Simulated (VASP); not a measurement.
Wanted: the native input for a VASP 6.6.1 run.

```
Task                   : single point
Functional             : PBE
Potentials or basis    : VASP PAW PBE potentials, release 64 (Al, Ni)
Cutoff                 : 520 eV
k mesh                 : 10 × 10 × 10
Occupations            : fermi-dirac, width 0.03 eV
Spin                   : collinear spin, ferromagnetic start
Starting moments       : [0.0, 0.375, 0.375, 0.375] μB
Dipole correction      : no
Further INCAR settings : ALGO = Normal; EDIFF = 1e-06; NBANDS = 28
```

The structure of AlNi3 lies in POSCAR:

```
AlNi3
1.0
    3.7950956590      0.0000000000      0.0000000000
    0.0000000000      3.7950956590      0.0000000000
    0.0000000000      0.0000000000      3.7950956590
Al Ni
1 3
Direct
    0.0000000000      0.0000000000      0.0000000000
    0.0000000000      0.5000000000      0.5000000000
    0.5000000000      0.0000000000      0.5000000000
    0.5000000000      0.5000000000      0.0000000000
```

The input as run:

INCAR

```
PREC = Accurate
ENCUT = 520
EDIFF = 1E-6
ISMEAR = -1
SIGMA = 0.03
LREAL = F
LASPH = T
NELM = 150
ALGO = Normal
ISIF = 2
LWAVE = F
LCHARG = F
ISPIN = 2
MAGMOM = 0 0.375 0.375 0.375
LORBIT = 11
LMAXMIX = 4
GGA = PE
NBANDS = 28
```

KPOINTS

```
Automatic mesh
0
Gamma
  10 10 10
```

Potentials or basis: VASP PAW PBE potentials, release 64 (Al, Ni).

Launch:

```bash
$ cat potpaw_PBE.64/Al/POTCAR potpaw_PBE.64/Ni/POTCAR > POTCAR
$ mpirun -np 1 vasp_std > vasp.out
```

Results of the run:

The pressure is -21.6 GPa and the net moment is 0.77 μB per cell. The site moments are Al -0.01; Ni +0.29 μB and the valence electrons inside the program's atomic spheres are Al 0.72; Ni 9.11.

Caveat: the cell stands under tension.

Run time: 90 s on 1 thread of Intel Xeon 8481C, on a shared host, peak memory 0.25 GiB.
